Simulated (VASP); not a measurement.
# InGa3As4 (P-4m2) in VASP: single point with PBE

Aim: the single point of InGa3As4 with PBE.

Program: VASP 6.6.1. These are calculated values, not measurements. Logs are shortened: lines on timing, memory, paths and dates and some standing lists are left out, and cuts for length are marked.

## Step 1: The cell of the first run

Symmetry: P-4m2, No. 115, tetragonal system. The conventional cell has a = 4.174 Å, b = 4.174 Å, c = 11.651 Å, α = 90.00°, β = 90.00°, γ = 90.00°. In (site symmetry -4m2) has 4 As at 2.65 Å within 3.5 Å. Ga (site symmetry 2mm) has 4 As at 2.50 to 2.52 Å within 3.3 Å. Ga (site symmetry -4m2) has 4 As at 2.52 Å within 3.3 Å. As (site symmetry 2mm) has 2 Ga at 2.50 Å and 2 In at 2.65 Å within 3.3 Å. As (site symmetry 2mm) has 4 Ga at 2.52 Å within 3.3 Å.

## Step 2: Single point, PBE

Input file INCAR:

```
PREC = Accurate
ENCUT = 500
EDIFF = 1E-6
ISMEAR = 0
SIGMA = 0.2
LREAL = False
LASPH = True
NELM = 120
ALGO = Normal
ISIF = 2
LWAVE = False
LCHARG = False
GGA = PE
NBANDS = 46
GGA_COMPAT = False
```

Input file KPOINTS:

```
Automatic mesh
0
Gamma
  4 4 2
```

Input file POSCAR:

```
InGa3As4
1.0
    4.1738476254      0.0000000000      0.0000000000
    0.0000000000      4.1738476254      0.0000000000
    0.0000000000      0.0000000000     11.6509088701
In Ga As
1 3 4
Direct
    0.0000000000      0.0000000000      0.0000000000
    0.5000000000      0.5000000000      0.2587630417
    0.5000000000      0.5000000000      0.7412369583
    0.0000000000      0.0000000000      0.5000000000
    0.0000000000      0.5000000000      0.1399782316
    0.5000000000      0.0000000000      0.8600217684
    0.0000000000      0.5000000000      0.6206819899
    0.5000000000      0.0000000000      0.3793180101
```

Potentials or basis: VASP PAW PBE potentials, release 64 (In_d, Ga_d, As).

The run is started by

```
$ cat potpaw_PBE.64/In_d/POTCAR potpaw_PBE.64/Ga_d/POTCAR potpaw_PBE.64/As/POTCAR > POTCAR
$ mpirun -np 1 vasp_std > vasp.out
```

OUTCAR:

```text
PREC = Accurate
   ENCUT = 500
   EDIFF = 1E-6
   ISMEAR = 0
   LREAL = False
   LASPH = True
   NELM = 120
   ISIF = 2
   GGA = PE

 ion  position               nearest neighbor table
   1  0.000  0.000  0.000-   5 2.65   6 2.65   5 2.65   6 2.65
   2  0.500  0.500  0.259-   5 2.50   5 2.50   8 2.52   8 2.52
   3  0.500  0.500  0.741-   6 2.50   6 2.50   7 2.52   7 2.52
   4  0.000  0.000  0.500-   7 2.52   8 2.52   7 2.52   8 2.52
   5  0.000  0.500  0.140-   2 2.50   2 2.50   1 2.65   1 2.65
   6  0.500  0.000  0.860-   3 2.50   3 2.50   1 2.65   1 2.65
   7  0.000  0.500  0.621-   3 2.52   3 2.52   4 2.52   4 2.52
   8  0.500  0.000  0.379-   2 2.52   2 2.52   4 2.52   4 2.52

  LATTYP: Found a simple tetragonal cell.
 ALAT       =     4.1738476254
 C/A-ratio  =     2.7914073334

  Lattice vectors:

 A1 = (   4.1738476254,   0.0000000000,   0.0000000000)
 A2 = (   0.0000000000,   4.1738476254,   0.0000000000)
 A3 = (   0.0000000000,   0.0000000000,  11.6509088701)

Analysis of symmetry for initial positions (statically):
=====================================================================
 Subroutine PRICEL returns:
 Original cell was already a primitive cell.

 Routine SETGRP: Setting up the symmetry group for a
 simple tetragonal supercell.

 Subroutine GETGRP returns: Found  8 space group operations
 (whereof  8 operations were pure point group operations)
 out of a pool of 16 trial point group operations.

The static configuration has the point symmetry D_2d.

Analysis of symmetry for dynamics (positions and initial velocities):
=====================================================================
 Subroutine PRICEL returns:
 Original cell was already a primitive cell.

 Routine SETGRP: Setting up the symmetry group for a
 simple tetragonal supercell.

 Subroutine GETGRP returns: Found  8 space group operations
 (whereof  8 operations were pure point group operations)
 out of a pool of 16 trial point group operations.

The dynamic configuration has the point symmetry D_2d.

 Subroutine INISYM returns: Found  8 space group operations
 (whereof  8 operations are pure point group operations),
 and found     1 'primitive' translations

[... 93 lines left out ...]
   EDIFF  = 0.1E-05   stopping-criterion for ELM
   LREAL  =      F    real-space projection
   EDIFFG = 0.1E-04   stopping-criterion for IOM
   NSW    =      0    number of steps for IOM
   IBRION =     -1    ionic relax: 0-MD 1-quasi-New 2-CG
   NFREE  =      0    steps in history (QN), initial steepest desc. (CG)
   ISIF   =      2    stress and relaxation
   ISYM   =      2    0-nonsym 1-usesym 2-fastsym
   POTIM  = 0.5000    time-step for ionic-motion
   TEBEG  =    0.0;   TEEND  =   0.0 temperature during run
   PSTRESS=    0.0 pullay stress
   NELECT =      72.0000    total number of electrons
   NUPDOWN=      -1.0000    fix difference up-down
   EMIN   =  10.00;   EMAX   =-10.00  energy-range for DOS
   EFERMI =   0.00;   METHOD = LEGACY
   ISMEAR =     0;   SIGMA  =   0.20  broadening in eV -4-tet -1-fermi 0-gaus
   EFERMI_NEDOS =   21; number of points for ismear=-14 and -15
   IALGO  =     38    algorithm
   IMIX   =      4    mixing-type and parameters
     AMIX     =   0.40;   BMIX     =  1.00
     AMIX_MAG =   1.60;   BMIX_MAG =  1.00
  volume/ion in A,a.u.               =      25.37       171.21
  Fermi-wavevector in a.u.,A,eV,Ry     =   1.158888  2.189980 18.272904  1.343021
  Thomas-Fermi vector in A             =   2.295486
   LORBIT       =      0    0 simple, 1 ext, 2 COOP (PROOUT), +10 PAW based schemes
   GGA     = PE    functional components
   LHFCALC =     F    Hartree Fock is set to
   AEXX    =    0.0000 exact exchange contribution
   IVDW    =     0    specifies the selected vdW correction
   LEPSILON=     F    determine dielectric tensor
   LRPA    =     F    only Hartree local field effects (RPA)
 non-spin polarized calculation
 Gauss-broadening in eV      SIGMA  =   0.20
  energy-cutoff  :      500.00
  volume of cell :      202.97
 maximum number of plane-waves:      5171
   NGX = 15   NGY = 15   NGZ = 43

 number of electron      71.9999943 magnetization

 Free energy of the ion-electron system (eV)
  ---------------------------------------------------
  ext. energy  EPLUGINS =         0.00000000
  ---------------------------------------------------
  free energy    TOTEN  =       -32.21547392 eV

  energy without entropy =      -32.20425797  energy(sigma->0) =      -32.20986594

 E-fermi :   3.6245     XC(G=0):  -9.1721

 val. band max:        3.5574468497   @ k =   0.0000   0.0000   0.0000
 cond. band min:       4.2149798406   @ k =   0.5000   0.0000   0.0000
 fundamental gap:      0.6575329909
 Fermi energy:         3.6245441409

 k-point     1 :       0.0000    0.0000    0.0000
  band No.  band energies     occupation
      1     -11.2456      2.00000
      2     -11.2258      2.00000
      3     -11.1800      2.00000
      4     -11.1800      2.00000
      5     -11.1777      2.00000
      6     -11.1720      2.00000
[... 577 lines left out ...]
     45      11.1128      0.00000
     46      11.1363      0.00000

------------------------ aborting loop because EDIFF is reached ----------------------------------------

  FORCE on cell =-STRESS in cart. coord.  units (eV):
  Direction    XX          YY          ZZ          XY          YZ          ZX
  --------------------------------------------------------------------------------------
  -------------------------------------------------------------------------------------
  Total       -0.1951373     -0.1951373     -0.1337785      0.0000000      0.0000000      0.0000000
  in kB       -1.5403444     -1.5403444     -1.0560001      0.0000000      0.0000000      0.0000000
  external PRESSURE =      -1.3788963 kB  Pullay stress =       0.0000000 kB

 VOLUME and BASIS-vectors are now :
 -----------------------------------------------------------------------------
  energy-cutoff  :      500.00
  volume of cell :      202.97
      direct lattice vectors                 reciprocal lattice vectors
     4.173847625  0.000000000  0.000000000     0.239587088  0.000000000  0.000000000
     0.000000000  4.173847625  0.000000000     0.000000000  0.239587088  0.000000000
     0.000000000  0.000000000 11.650908870     0.000000000  0.000000000  0.085830214

 POSITION                                       TOTAL-FORCE (eV/Angst)
 -----------------------------------------------------------------------------------
      0.00000      0.00000      0.00000         0.000000     -0.000000     -0.000000
      2.08692      2.08692      3.01482        -0.000000      0.000000      0.031213
      2.08692      2.08692      8.63608         0.000000      0.000000     -0.031213
      0.00000      0.00000      5.82545         0.000000     -0.000000     -0.000000
      0.00000      2.08692      1.63087         0.000000     -0.000000     -0.034987
      2.08692      0.00000     10.02004         0.000000     -0.000000      0.034987
      0.00000      2.08692      7.23151         0.000000     -0.000000     -0.019897
      2.08692      0.00000      4.41940         0.000000     -0.000000      0.019897
 -----------------------------------------------------------------------------------
    total drift:                                0.000000      0.000000      0.000000

  FREE ENERGIE OF THE ION-ELECTRON SYSTEM (eV)
  ---------------------------------------------------
  free  energy   TOTEN  =       -32.2154739194 eV

  energy  without entropy=      -32.2042579696  energy(sigma->0) =      -32.20986594
```

Wall time 3.7 min (1 thread of Intel Xeon 8481C, shared host); peak memory 0.32 GiB.

Results:

```yaml
Free_energy: -32.2155 eV
Pressure: -0.1 GPa
Largest_force: 0.035 eV/Å
Band_gap_on_the_k_mesh: zero (filled and empty bands touch)
```

Forces on the atoms (eV/Å):
```
In   0.000  0.000  0.000
Ga   0.000  0.000  0.031
Ga   0.000  0.000 -0.031
Ga   0.000  0.000  0.000
As   0.000  0.000 -0.035
As   0.000  0.000  0.035
As   0.000  0.000 -0.020
As   0.000  0.000  0.020
```

Caveat: the k points lie up to 0.38 Å⁻¹ apart; semilocal functionals underestimate gaps, and a narrow one can read as zero; spin-orbit coupling is left out, which moves the levels of the heavy elements.

The gap in the log of VASP goes by the Fermi energy; the results here count the filled bands.